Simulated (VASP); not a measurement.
# CdS (P6_3mc) in VASP: single point with LDA

Aim: the single point of CdS with LDA.

Everything below comes from runs of VASP 6.6.1. Logs are shortened: lines on timing, memory, paths and dates and some standing lists are left out, and cuts for length are marked.

## 1. The cell of the first run

Symmetry: P6_3mc, No. 186, hexagonal system. Conventional cell: a = 4.136 Å, b = 4.136 Å, c = 6.673 Å, α = 90.00°, β = 90.00°, γ = 120.00°. Within 3.3 Å of Cd (site symmetry 3m) lie 4 S at 2.52 Å. S (site symmetry 3m) has 4 Cd at 2.52 Å within 3.3 Å.

## 2. Single point, LDA

File INCAR:

```
ALGO = Normal
EDIFF = 1E-6
ENCUT = 500
GGA = CA
GGA_COMPAT = False
ISIF = 2
ISMEAR = 0
LASPH = True
LCHARG = False
LREAL = False
LWAVE = False
NBANDS = 26
NELM = 120
PREC = Accurate
SIGMA = 0.05
```

File KPOINTS:

```
k-points
0
Gamma
  8 8 5
```

File POSCAR:

```
CdS
1.0
    4.1360000000      0.0000000000      0.0000000000
   -2.0680000000      3.5818810700      0.0000000000
    0.0000000000      0.0000000000      6.6727220000
Cd S
2 2
Direct
    0.3333333333      0.6666666667     -0.0006939872
    0.6666666667      0.3333333333      0.4993060128
    0.3333333333      0.6666666667      0.3776939872
    0.6666666667      0.3333333333      0.8776939872
```

Potentials or basis: VASP PAW LDA potentials, release 64 (Cd, S).

Command:

```bash
$ cat potpaw_LDA.64/Cd/POTCAR potpaw_LDA.64/S/POTCAR > POTCAR
$ mpirun -np 1 vasp_std > vasp.out
```

OUTCAR:

```text
EDIFF = 1E-6
   ENCUT = 500
   GGA = CA
   ISIF = 2
   ISMEAR = 0
   LASPH = True
   LREAL = False
   NELM = 120
   PREC = Accurate

 ion  position               nearest neighbor table
   1  0.333  0.667  0.999-   4 2.52   4 2.52   4 2.52   3 2.52
   2  0.667  0.333  0.499-   3 2.52   3 2.52   3 2.52   4 2.52
   3  0.333  0.667  0.378-   2 2.52   2 2.52   2 2.52   1 2.52
   4  0.667  0.333  0.878-   1 2.52   1 2.52   1 2.52   2 2.52

  LATTYP: Found a hexagonal cell.
 ALAT       =     4.1360000000
 C/A-ratio  =     1.6133273694

  Lattice vectors:

 A1 = (   4.1360000000,   0.0000000000,   0.0000000000)
 A2 = (  -2.0680000000,   3.5818810700,   0.0000000000)
 A3 = (   0.0000000000,   0.0000000000,   6.6727220000)

Analysis of symmetry for initial positions (statically):
=====================================================================
 Subroutine PRICEL returns:
 Original cell was already a primitive cell.

 Routine SETGRP: Setting up the symmetry group for a
 hexagonal supercell.

 Subroutine GETGRP returns: Found 12 space group operations
 (whereof  6 operations were pure point group operations)
 out of a pool of 24 trial point group operations.

The static configuration has the point symmetry C_3v.
 The point group associated with its full space group is C_6v.

Analysis of symmetry for dynamics (positions and initial velocities):
=====================================================================
 Subroutine PRICEL returns:
 Original cell was already a primitive cell.

 Routine SETGRP: Setting up the symmetry group for a
 hexagonal supercell.

 Subroutine GETGRP returns: Found 12 space group operations
 (whereof  6 operations were pure point group operations)
 out of a pool of 24 trial point group operations.

The dynamic configuration has the point symmetry C_3v.
 The point group associated with its full space group is C_6v.

 Subroutine INISYM returns: Found 12 space group operations
 (whereof  6 operations are pure point group operations),
 and found     1 'primitive' translations

----------------------------------------------------------------------------------------

                                     Primitive cell

  volume of cell :      98.8541

  direct lattice vectors                    reciprocal lattice vectors
[... 89 lines left out ...]
   ENCUT  =  500.0 eV  36.75 Ry    6.06 a.u.   7.54  7.54 12.17*2*pi/ulx,y,z
   NELM   =    120;   NELMIN=  2; NELMDL= -5     # of ELM steps
   EDIFF  = 0.1E-05   stopping-criterion for ELM
   LREAL  =      F    real-space projection
   EDIFFG = 0.1E-04   stopping-criterion for IOM
   NSW    =      0    number of steps for IOM
   IBRION =     -1    ionic relax: 0-MD 1-quasi-New 2-CG
   NFREE  =      0    steps in history (QN), initial steepest desc. (CG)
   ISIF   =      2    stress and relaxation
   ISYM   =      2    0-nonsym 1-usesym 2-fastsym
   POTIM  = 0.5000    time-step for ionic-motion
   TEBEG  =    0.0;   TEEND  =   0.0 temperature during run
   PSTRESS=    0.0 pullay stress
   NELECT =      36.0000    total number of electrons
   NUPDOWN=      -1.0000    fix difference up-down
   EMIN   =  10.00;   EMAX   =-10.00  energy-range for DOS
   EFERMI =   0.00;   METHOD = LEGACY
   ISMEAR =     0;   SIGMA  =   0.05  broadening in eV -4-tet -1-fermi 0-gaus
   EFERMI_NEDOS =   21; number of points for ismear=-14 and -15
   IALGO  =     38    algorithm
   IMIX   =      4    mixing-type and parameters
     AMIX     =   0.40;   BMIX     =  1.00
     AMIX_MAG =   1.60;   BMIX_MAG =  1.00
  volume/ion in A,a.u.               =      24.71       166.78
  Fermi-wavevector in a.u.,A,eV,Ry     =   1.169080  2.209240 18.595724  1.366747
  Thomas-Fermi vector in A             =   2.305557
   LORBIT       =      0    0 simple, 1 ext, 2 COOP (PROOUT), +10 PAW based schemes
   GGA     = CA    functional components
   LHFCALC =     F    Hartree Fock is set to
   AEXX    =    0.0000 exact exchange contribution
   IVDW    =     0    specifies the selected vdW correction
   LEPSILON=     F    determine dielectric tensor
   LRPA    =     F    only Hartree local field effects (RPA)
 non-spin polarized calculation
 Gauss-broadening in eV      SIGMA  =   0.05
  energy-cutoff  :      500.00
  volume of cell :       98.85
 maximum number of plane-waves:      2539
   NGX = 15   NGY = 15   NGZ = 25

 number of electron      35.9999993 magnetization

 Free energy of the ion-electron system (eV)
  ---------------------------------------------------
  ext. energy  EPLUGINS =         0.00000000
  ---------------------------------------------------
  free energy    TOTEN  =       -14.80331133 eV

  energy without entropy =      -14.80331133  energy(sigma->0) =      -14.80331133

 E-fermi :   1.3996     XC(G=0):  -9.5970

 val. band max:        1.1485126674   @ k =   0.0000   0.0000   0.0000
 cond. band min:       2.1398513324   @ k =   0.0000   0.0000   0.0000
 fundamental gap:      0.9913386650
 Fermi energy:         1.3996072147

 k-point     1 :       0.0000    0.0000    0.0000
  band No.  band energies     occupation
      1     -11.2246      2.00000
      2     -10.7658      2.00000
      3      -6.6082      2.00000
      4      -6.6062      2.00000
      5      -6.6062      2.00000
      6      -6.5211      2.00000
[... 685 lines left out ...]
     25       8.9034      0.00000
     26       9.7302      0.00000

 [... further k-points ...]

------------------------ aborting loop because EDIFF is reached ----------------------------------------

  FORCE on cell =-STRESS in cart. coord.  units (eV):
  Direction    XX          YY          ZZ          XY          YZ          ZX
  --------------------------------------------------------------------------------------
  -------------------------------------------------------------------------------------
  Total       -1.1925580     -1.1925580     -0.8745957      0.0000000     -0.0000000      0.0000000
  in kB      -19.3283760    -19.3283760    -14.1750040      0.0000000     -0.0000000      0.0000000
  external PRESSURE =     -17.6105853 kB  Pullay stress =       0.0000000 kB

 VOLUME and BASIS-vectors are now :
 -----------------------------------------------------------------------------
  energy-cutoff  :      500.00
  volume of cell :       98.85
      direct lattice vectors                 reciprocal lattice vectors
     4.136000000  0.000000000  0.000000000     0.241779497  0.139591458  0.000000000
    -2.068000000  3.581881070  0.000000000     0.000000000  0.279182915  0.000000000
     0.000000000  0.000000000  6.672722000     0.000000000  0.000000000  0.149863879

 POSITION                                       TOTAL-FORCE (eV/Angst)
 -----------------------------------------------------------------------------------
     -0.00000      2.38792      6.66809         0.000000     -0.000000     -0.000519
      2.06800      1.19396      3.33173        -0.000000      0.000000     -0.000519
     -0.00000      2.38792      2.52025         0.000000     -0.000000      0.000519
      2.06800      1.19396      5.85661        -0.000000     -0.000000      0.000519
 -----------------------------------------------------------------------------------
    total drift:                               -0.000000      0.000000      0.000462

  FREE ENERGIE OF THE ION-ELECTRON SYSTEM (eV)
  ---------------------------------------------------
  free  energy   TOTEN  =       -14.8033113342 eV

  energy  without entropy=      -14.8033113342  energy(sigma->0) =      -14.80331133
```

stdout:

```text
POSCAR found type information on POSCAR CdS
 POSCAR found :  2 types and       4 ions
 scaLAPACK will be used
 LDA part: xc-table for (Slater(with rela. corr.)+CA(PZ))
 , standard interpolation
 POSCAR, INCAR and KPOINTS ok, starting setup
 FFT: planning ... GRIDC
 FFT: planning ... GRID_SOFT
 FFT: planning ... GRID
 WAVECAR not read
 entering main loop
```

Wall time 2 min (1 thread of AMD EPYC (Zen 3), shared host); peak memory 0.17 GiB.

Results:

```yaml
Free_energy: -14.8033 eV
Pressure: -1.8 GPa
Band_gap_on_the_k_mesh: 0.99 eV
```

Levels at points of the mesh, in eV from the valence-band top:
| k point | band 16 | band 17 | band 18 | band 19 | band 20 | band 21 |
| --- | --- | --- | --- | --- | --- | --- |
| (0.00, 0.00, 0.00) | -0.02 | 0.00 | 0.00 | 0.99 | 2.53 | 6.26 |
| (0.50, 0.00, 0.00) | -1.96 | -1.34 | -0.79 | 3.57 | 3.64 | 4.94 |
